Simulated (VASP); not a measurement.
Here is a VASP 6.6.1 calculation.

INCAR

```
PREC     = Accurate       # precision mode
ENCUT    = 500            # plane-wave cutoff, eV
EDIFF    = 1E-6           # SCF threshold, eV
ISMEAR   = 0              # smearing method
SIGMA    = 0.1            # smearing width, eV
LREAL    = F              # projectors in reciprocal space
LASPH    = T              # aspherical terms in the spheres
NELM     = 120            # most SCF steps
ALGO     = Normal         # electronic algorithm
ISIF     = 2              # what is computed and relaxed
LWAVE    = F              # write WAVECAR
LCHARG   = F              # write CHGCAR
NBANDS   = 18             # bands
GGA_COMPAT= F
```

The input KPOINTS:

```
regular mesh
0
Gamma
  6 6 6
```

POSCAR

```
ScPd
1.0
    3.2249650489      0.0000000000      0.0000000000
    0.0000000000      3.2249650489      0.0000000000
    0.0000000000      0.0000000000      3.2249650489
Sc Pd
1 1
Direct
    0.5000000000      0.5000000000      0.5000000000
    0.0000000000      0.0000000000      0.0000000000
```

Potentials or basis: VASP PAW LDA potentials, release 64 (Sc_sv, Pd).

Launch:

```bash
$ cat potpaw_LDA.64/Sc_sv/POTCAR potpaw_LDA.64/Pd/POTCAR > POTCAR
$ mpirun -np 1 vasp_std > vasp.out
```

(1) Estimate the band gap on the k mesh.

(2) What does it give for the pressure?

Answers

(1) zero (an odd number of electrons rules out a gap without spin polarisation).

(2) 0.8 GPa.

The LDA single point behind this (2 atoms in its input) took 7.6 s (wall time) on one MPI rank of Intel Xeon 8481C. The host was shared with other jobs, which can slow a run.
